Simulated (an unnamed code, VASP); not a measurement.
# H2PbO3: VASP beside the unnamed code

```
CELL_PARAMETERS angstrom
4.82831 0.00000 0.00000
-2.41415 4.18144 0.00000
0.00000 0.00000 3.39126
ATOMIC_POSITIONS crystal
H 0.66667 0.33333 0.96314
H 0.33333 0.66667 0.96314
Pb 0.00000 0.00000 0.88881
O 0.50000 0.50000 0.45952
O 0.50000 0.00000 0.45952
O 0.00000 0.50000 0.45952
```

Change from the starting cell: species swapped into the ErCo3Ge2 type (P6mm, No. 183).

Alike in both runs: task relaxation of cell and atoms; functional PBE; k mesh 6 × 6 × 6; occupations gaussian, width 0.1 eV; no spin polarisation.

|  | VASP | unnamed code |
| --- | --- | --- |
| version | VASP 6.6.1 | unnamed code |
| potentials or method | VASP PAW PBE potentials, release 64 (H, Pb_d, O) | scalar-relativistic, plane waves, PAW |
| plane-wave cutoff (eV) | 600 | 420 |
| valence electrons in the cell | 34 | 34 |

The unnamed code gave:

- gap on the k mesh at the Fermi level, each at its own relaxed structure (eV): none
- relaxed volume (Å³/atom): 11.08
- relaxed length of the cell vector where the two differ most in proportion (Å): 3.650

Question: What did VASP give for the same quantities?

Answer: gap on the k mesh at the Fermi level, each at its own relaxed structure (eV): none; relaxed volume (Å³/atom): 11.16; relaxed length of the cell vector where the two differ most in proportion (Å): 3.682.

A gap of «none» marks a metal or a gap that the smearing closes.

Neither program's run includes spin-orbit coupling.

Time and hardware:

|  | VASP | unnamed code |
| --- | --- | --- |
| wall time | not given | 81 s |
| run on | 1 core | 1 thread |
| processor | Intel Xeon 6975P-C (Granite Rapids) | Arm Neoverse V1 |
| launch command | `mpirun -np 1 vasp_std > vasp.out` | `dft run input.yaml --threads 1 --pin off --max-ram 2048MiB --backend cpu --events-out ev --progress --plain --runs-dir out` |

Each time is that of a single run on a host shared with other jobs, which can slow it. The unnamed code's time covers its whole relaxation, of 15 steps. The unnamed code was a development build.
